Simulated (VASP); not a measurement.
# Au (P6_3/mmc) in VASP: further runs

The runs below take Au through single point, with LDA.

Program: VASP 6.6.1. These are calculated values, not measurements. Logs are shortened: lines on timing, memory, paths and dates and some standing lists are left out, and cuts for length are marked.

## (1) The cell of the first run

It takes space group P6_3/mmc (No. 194, hexagonal). Conventional cell: a = 2.900 Å, b = 2.900 Å, c = 4.880 Å, α = 90.00°, β = 90.00°, γ = 120.00°. Within 3.8 Å of Au (site symmetry -6m2) lie 12 Au at 2.90 to 2.96 Å.

This isn't the form of Au at room conditions, which is fcc.

## (2) Single point, LDA

INCAR

```
SYSTEM = Au
PREC = Accurate
ENCUT = 500
EDIFF = 1E-6
ISMEAR = 1
SIGMA = 0.1
LREAL = .False.
LASPH = .True.
NELM = 120
ALGO = Normal
ISIF = 2
LWAVE = .False.
LCHARG = .False.
NBANDS = 18
GGA_COMPAT = .False.
```

KPOINTS

```
regular mesh
0
Gamma
  11 11 6
  0 0 0
```

POSCAR

```
Au
1.0
    2.9000000000      0.0000000000      0.0000000000
   -1.4500000000      2.5114736710      0.0000000000
    0.0000000000      0.0000000000      4.8800000000
Au
2
Direct
    0.3333333333      0.6666666667      0.7500000000
    0.6666666667      0.3333333333      0.2500000000
```

Potentials or basis: VASP PAW LDA potentials, release 64 (Au).

Launch:

```sh
$ cat potpaw_LDA.64/Au/POTCAR > POTCAR
$ mpirun -np 1 vasp_std > vasp.out
```

OUTCAR:

```text
SYSTEM = Au
   PREC = Accurate
   ENCUT = 500
   EDIFF = 1E-6
   ISMEAR = 1
   LREAL = .False.
   LASPH = .True.
   NELM = 120
   ISIF = 2

 ion  position               nearest neighbor table
   1  0.333  0.667  0.750-   2 2.96   2 2.96   2 2.96   2 2.96   2 2.96   2 2.96
   2  0.667  0.333  0.250-   1 2.96   1 2.96   1 2.96   1 2.96   1 2.96   1 2.96

  LATTYP: Found a hexagonal cell.
 ALAT       =     2.9000000000
 C/A-ratio  =     1.6827586207

  Lattice vectors:

 A1 = (   2.9000000000,   0.0000000000,   0.0000000000)
 A2 = (  -1.4500000000,   2.5114736710,   0.0000000000)
 A3 = (   0.0000000000,   0.0000000000,   4.8800000000)

Analysis of symmetry for initial positions (statically):
=====================================================================
 Subroutine PRICEL returns:
 Original cell was already a primitive cell.

 Routine SETGRP: Setting up the symmetry group for a
 hexagonal supercell.

 Subroutine GETGRP returns: Found 24 space group operations
 (whereof 12 operations were pure point group operations)
 out of a pool of 24 trial point group operations.

The static configuration has the point symmetry D_3d.
 The point group associated with its full space group is D_6h.

Analysis of symmetry for dynamics (positions and initial velocities):
=====================================================================
 Subroutine PRICEL returns:
 Original cell was already a primitive cell.

 Routine SETGRP: Setting up the symmetry group for a
 hexagonal supercell.

 Subroutine GETGRP returns: Found 24 space group operations
 (whereof 12 operations were pure point group operations)
 out of a pool of 24 trial point group operations.

The dynamic configuration has the point symmetry D_3d.
 The point group associated with its full space group is D_6h.

 Subroutine INISYM returns: Found 24 space group operations
 (whereof 12 operations are pure point group operations),
 and found     1 'primitive' translations

----------------------------------------------------------------------------------------

                                     Primitive cell

  volume of cell :      35.5424

  direct lattice vectors                    reciprocal lattice vectors
     2.900000000  0.000000000  0.000000000     0.344827586  0.199086300  0.000000000
    -1.450000000  2.511473671  0.000000000     0.000000000  0.398172599  0.000000000
     0.000000000  0.000000000  4.880000000     0.000000000  0.000000000  0.204918033

  length of vectors
     2.900000000  2.900000000  4.880000000     0.398172599  0.398172599  0.204918033

  position of ions in fractional coordinates (direct lattice)
     0.333333333  0.666666667  0.750000000
     0.666666667  0.333333333  0.250000000

  ion indices of the primitive-cell ions
   primitive index   ion index
                 1           1
                 2           2

----------------------------------------------------------------------------------------

 KPOINTS: regular mesh

Automatic generation of k-mesh.
 Grid dimensions read from file:
 generate k-points for:   11   11    6

 Generating k-lattice:

  Cartesian coordinates                     Fractional coordinates (reciprocal lattice)
     0.031347962  0.018098755  0.000000000     0.090909091  0.000000000  0.000000000
     0.000000000  0.036197509  0.000000000     0.000000000  0.090909091  0.000000000
     0.000000000  0.000000000  0.034153005     0.000000000  0.000000000  0.166666667

  Length of vectors
     0.036197509  0.036197509  0.034153005

  Shift w.r.t. Gamma in fractional coordinates (k-lattice)
     0.000000000  0.000000000  0.000000000

 Subroutine IBZKPT returns following result:
 ===========================================

 Found     64 irreducible k-points:

 Following reciprocal coordinates:
            Coordinates               Weight
  0.000000  0.000000  0.000000      1.000000
  0.090909 -0.000000  0.000000      6.000000
  0.181818 -0.000000  0.000000      6.000000
  0.272727 -0.000000  0.000000      6.000000
  0.363636 -0.000000  0.000000      6.000000
  0.454545  0.000000  0.000000      6.000000
[... 16 lines left out ...]
  0.090909  0.090909  0.166667     12.000000
  0.181818  0.090909  0.166667     24.000000
 [... further k-points ...]
   k-points           NKPTS =     64   k-points in BZ     NKDIM =     64   number of bands    NBANDS=     18
   number of dos      NEDOS =    301   number of ions     NIONS =      2
   total plane-waves  NPLWV =  20736
   dimension x,y,z NGX =    24 NGY =   24 NGZ =   36
   dimension x,y,z NGXF=    48 NGYF=   48 NGZF=   72
   ions per type =               2
   NGX,Y,Z   is equivalent  to a cutoff of  13.76, 13.76, 12.26 a.u.
   NGXF,Y,Z  is equivalent  to a cutoff of  27.52, 27.52, 24.53 a.u.
 SYSTEM =  Au
   PREC   = accura    normal or accurate (medium, high low for compatibility)
   ISTART =      0    job   : 0-new  1-cont  2-samecut
   ICHARG =      2    charge: 1-file 2-atom 10-const
   ISPIN  =      1    spin polarized calculation?
   LNONCOLLINEAR =      F non collinear calculations
   LSORBIT =      F    spin-orbit coupling
   LASPH  =      T    aspherical Exc in radial PAW
   ENCUT  =  500.0 eV  36.75 Ry    6.06 a.u.   5.29  5.29  8.90*2*pi/ulx,y,z
   NELM   =    120;   NELMIN=  2; NELMDL= -5     # of ELM steps
   EDIFF  = 0.1E-05   stopping-criterion for ELM
   LREAL  =      F    real-space projection
   EDIFFG = 0.1E-04   stopping-criterion for IOM
   NSW    =      0    number of steps for IOM
   IBRION =     -1    ionic relax: 0-MD 1-quasi-New 2-CG
   NFREE  =      0    steps in history (QN), initial steepest desc. (CG)
   ISIF   =      2    stress and relaxation
   ISYM   =      2    0-nonsym 1-usesym 2-fastsym
   POTIM  = 0.5000    time-step for ionic-motion
   TEBEG  =    0.0;   TEEND  =   0.0 temperature during run
   PSTRESS=    0.0 pullay stress
   NELECT =      22.0000    total number of electrons
   NUPDOWN=      -1.0000    fix difference up-down
   EMIN   =  10.00;   EMAX   =-10.00  energy-range for DOS
   EFERMI =   0.00;   METHOD = LEGACY
   ISMEAR =     1;   SIGMA  =   0.10  broadening in eV -4-tet -1-fermi 0-gaus
   EFERMI_NEDOS =   21; number of points for ismear=-14 and -15
   IALGO  =     38    algorithm
   IMIX   =      4    mixing-type and parameters
     AMIX     =   0.40;   BMIX     =  1.00
     AMIX_MAG =   1.60;   BMIX_MAG =  1.00
  volume/ion in A,a.u.               =      17.77       119.93
  Fermi-wavevector in a.u.,A,eV,Ry     =   1.395191  2.636528 26.484517  1.946557
  Thomas-Fermi vector in A             =   2.518667
   LORBIT       =      0    0 simple, 1 ext, 2 COOP (PROOUT), +10 PAW based schemes
   GGA     = CA    functional components
   LHFCALC =     F    Hartree Fock is set to
   AEXX    =    0.0000 exact exchange contribution
   IVDW    =     0    specifies the selected vdW correction
   LEPSILON=     F    determine dielectric tensor
   LRPA    =     F    only Hartree local field effects (RPA)
 non-spin polarized calculation
 Methfessel and Paxton  Order N= 1 SIGMA  =   0.10
  energy-cutoff  :      500.00
  volume of cell :       35.54
 maximum number of plane-waves:       914
 NGX is ok and might be reduce to    24

 number of electron      22.0000001 magnetization

 Free energy of the ion-electron system (eV)
  ---------------------------------------------------
  ext. energy  EPLUGINS =         0.00000000
  ---------------------------------------------------
  free energy    TOTEN  =        -8.79972471 eV

  energy without entropy =       -8.79832008  energy(sigma->0) =       -8.79925650

 E-fermi :   8.5429     XC(G=0): -12.7408

 val. band max:        8.5218790412   @ k =   0.1818   0.1818   0.3333
 cond. band min:       8.5604189731   @ k =   0.2727   0.1818   0.5000
 fundamental gap:      0.0385399319
 Fermi energy:         8.5429497072

 k-point     1 :       0.0000    0.0000    0.0000
  band No.  band energies     occupation
      1      -0.8899      2.00000
      2       1.5181      2.00000
      3       3.9188      2.00000
      4       4.2057      2.00000
      5       4.2057      2.00000
      6       4.4943      2.00000
[... 10 lines left out ...]
     17      26.5984      0.00000
     18      26.5984      0.00000

 k-point     2 :       0.0909   -0.0000    0.0000
  band No.  band energies     occupation
      1      -0.6376      2.00000
      2       1.7247      2.00000
      3       3.8406      2.00000
      4       4.2648      2.00000
      5       4.3712      2.00000
      6       4.4169      2.00000
[... 10 lines left out ...]
     17      25.3861      0.00000
     18      26.2262      0.00000

 k-point     3 :       0.1818   -0.0000    0.0000
  band No.  band energies     occupation
      1       0.0718      2.00000
      2       2.2141      2.00000
      3       3.6616      2.00000
      4       4.1475      2.00000
      5       4.2396      2.00000
      6       4.6520      2.00000
[... 10 lines left out ...]
     17      25.0280      0.00000
     18      25.6180      0.00000

 k-point     4 :       0.2727   -0.0000    0.0000
  band No.  band energies     occupation
      1       1.0396      2.00000
      2       2.4448      2.00000
      3       3.4525      2.00000
      4       3.8358      2.00000
      5       4.0460      2.00000
      6       4.5770      2.00000
[... 375 lines left out ...]
      4       3.6259      2.00000
      5       4.3748      2.00000
      6       4.7163      2.00000
[... 10 lines left out ...]
     17      20.7483      0.00000
     18      23.7737      0.00000

 k-point    23 :       0.0909    0.0909    0.1667
  band No.  band energies     occupation
      1       0.0530      2.00000
      2       2.1025      2.00000
      3       3.7035      2.00000
      4       4.0273      2.00000
      5       4.1457      2.00000
      6       4.5591      2.00000
[... 10 lines left out ...]
     17      24.9797      0.00000
     18      25.9934      0.00000

 k-point    24 :       0.1818    0.0909    0.1667
  band No.  band energies     occupation
      1       0.8870      2.00000
      2       2.6170      2.00000
      3       3.4983      2.00000
      4       3.5977      2.00000
      5       4.0114      2.00000
      6       4.4379      2.00000
[... 10 lines left out ...]
     17      24.4787      0.00000
     18      25.7020      0.00000

 [... further k-points ...]

------------------------ aborting loop because EDIFF is reached ----------------------------------------

  FORCE on cell =-STRESS in cart. coord.  units (eV):
  Direction    XX          YY          ZZ          XY          YZ          ZX
  --------------------------------------------------------------------------------------
  -------------------------------------------------------------------------------------
  Total       -2.2742315     -2.2742315     -2.3660926      0.0000000      0.0000000      0.0000000
  in kB     -102.5176874   -102.5176874   -106.6585958      0.0000000      0.0000000      0.0000000
  external PRESSURE =    -103.8979902 kB  Pullay stress =       0.0000000 kB

 VOLUME and BASIS-vectors are now :
 -----------------------------------------------------------------------------
  energy-cutoff  :      500.00
  volume of cell :       35.54
      direct lattice vectors                 reciprocal lattice vectors
     2.900000000  0.000000000  0.000000000     0.344827586  0.199086300  0.000000000
    -1.450000000  2.511473671  0.000000000     0.000000000  0.398172599  0.000000000
     0.000000000  0.000000000  4.880000000     0.000000000  0.000000000  0.204918033

 POSITION                                       TOTAL-FORCE (eV/Angst)
 -----------------------------------------------------------------------------------
     -0.00000      1.67432      3.66000        -0.000000     -0.000000      0.000000
      1.45000      0.83716      1.22000         0.000000      0.000000      0.000000
 -----------------------------------------------------------------------------------
    total drift:                                0.000000     -0.000000      0.000000

  FREE ENERGIE OF THE ION-ELECTRON SYSTEM (eV)
  ---------------------------------------------------
  free  energy   TOTEN  =        -8.7997247140 eV

  energy  without entropy=       -8.7983200787  energy(sigma->0) =       -8.79925650
```

Wall time 21 s (1 thread of Intel Xeon 8481C, shared host); peak memory 0.16 GiB.

What came out:

| Item | Value |
| --- | --- |
| Free energy | -8.7997 eV |
| Pressure | -10.4 GPa |
| Band gap on the k mesh | zero (bands 11 and 12 overlap by 6.18 eV) |

Stress tensor (GPa, compression positive):
```
-10.25   0.00   0.00
  0.00 -10.25   0.00
  0.00   0.00 -10.67
```

Levels at points of the mesh, in eV from the Fermi level:
| k point | band 7 | band 8 | band 9 | band 10 | band 11 | band 12 | band 13 | band 14 | band 15 | band 16 |
| --- | --- | --- | --- | --- | --- | --- | --- | --- | --- | --- |
| (0.00, 0.00, 0.00) | -4.05 | -3.38 | -3.38 | -2.10 | -2.10 | -0.97 | 2.47 | 14.64 | 15.64 | 16.73 |
| (0.00, 0.00, 0.50) | -4.37 | -4.37 | -2.54 | -2.54 | -2.54 | -2.54 | 10.32 | 10.32 | 14.90 | 14.90 |

Caveat: the cell stands under tension; spin-orbit coupling is left out, which moves the levels of the heavy elements.

## (3) Single point, LDA

Edit INCAR of step 2 so:

```diff
@@ -13,2 +13,3 @@
 LCHARG = .False.
+GGA = CA
 NBANDS = 18
```

KPOINTS is that of step 2.

POSCAR is that of step 2.

Potentials or basis: VASP PAW LDA potentials, release 64 (Au).

Launch:

```sh
$ cat potpaw_LDA.64/Au/POTCAR > POTCAR
$ mpirun -np 1 vasp_std > vasp.out
```

Run time: 16 s. Hardware: 1 thread of Intel Xeon 8481C, shared host; peak memory 0.16 GiB.

Results (log left out):

- Free energy: -8.7997 eV
- Pressure: -10.4 GPa
- Band gap on the k mesh: zero (bands 11 and 12 overlap by 6.18 eV)

Stress tensor (GPa, compression positive):
```
-10.25   0.00   0.00
  0.00 -10.25   0.00
  0.00   0.00 -10.67
```

Levels at points of the mesh, in eV from the Fermi level:
| k point | band 8 | band 9 | band 10 | band 11 | band 12 | band 13 | band 14 | band 15 |
| --- | --- | --- | --- | --- | --- | --- | --- | --- |
| (0.00, 0.00, 0.00) | -3.38 | -3.38 | -2.10 | -2.10 | -0.97 | 2.47 | 14.64 | 15.64 |
| (0.00, 0.00, 0.50) | -4.37 | -2.54 | -2.54 | -2.54 | -2.54 | 10.32 | 10.32 | 14.90 |

Caveat: the cell stands under tension; spin-orbit coupling is left out, which moves the levels of the heavy elements.

## (4) Single point, LDA

INCAR

```
PREC = Accurate ; ENCUT = 500
EDIFF = 1E-6 ; ISMEAR = 1
SIGMA = 0.1 ; LREAL = False
LASPH = True ; NELM = 120
ALGO = Normal ; ISIF = 2
LWAVE = False ; LCHARG = True
LELF = True ; LVHAR = True
NBANDS = 18 ; GGA_COMPAT = False
```

KPOINTS

```
regular mesh
0
Gamma
  11 11 6
```

POSCAR is that of step 3.

Launch:

```sh
$ cat potpaw_LDA.64/Au/POTCAR > POTCAR
$ mpirun -np 1 vasp_std > vasp.out
```

Run time: 22 s. Hardware: 1 thread of Intel Xeon 8481C, shared host; peak memory 0.16 GiB.

It converged, with:

```
Free energy            : -8.7997 eV
Pressure               : -10.4 GPa
Band gap on the k mesh : zero (bands 11 and 12 overlap by 6.18 eV)
```

Stress tensor (GPa, compression positive):
```
-10.25   0.00   0.00
  0.00 -10.25   0.00
  0.00   0.00 -10.67
```

Levels at points of the mesh, in eV from the Fermi level:
| k point | band 8 | band 9 | band 10 | band 11 | band 12 | band 13 | band 14 | band 15 |
| --- | --- | --- | --- | --- | --- | --- | --- | --- |
| (0.00, 0.00, 0.00) | -3.38 | -3.38 | -2.10 | -2.10 | -0.97 | 2.47 | 14.64 | 15.64 |
| (0.00, 0.00, 0.50) | -4.37 | -2.54 | -2.54 | -2.54 | -2.54 | 10.32 | 10.32 | 14.90 |

Caveat: the cell stands under tension; spin-orbit coupling is left out, which moves the levels of the heavy elements.

The gap in the log of VASP goes by the Fermi energy; the results here count the filled bands.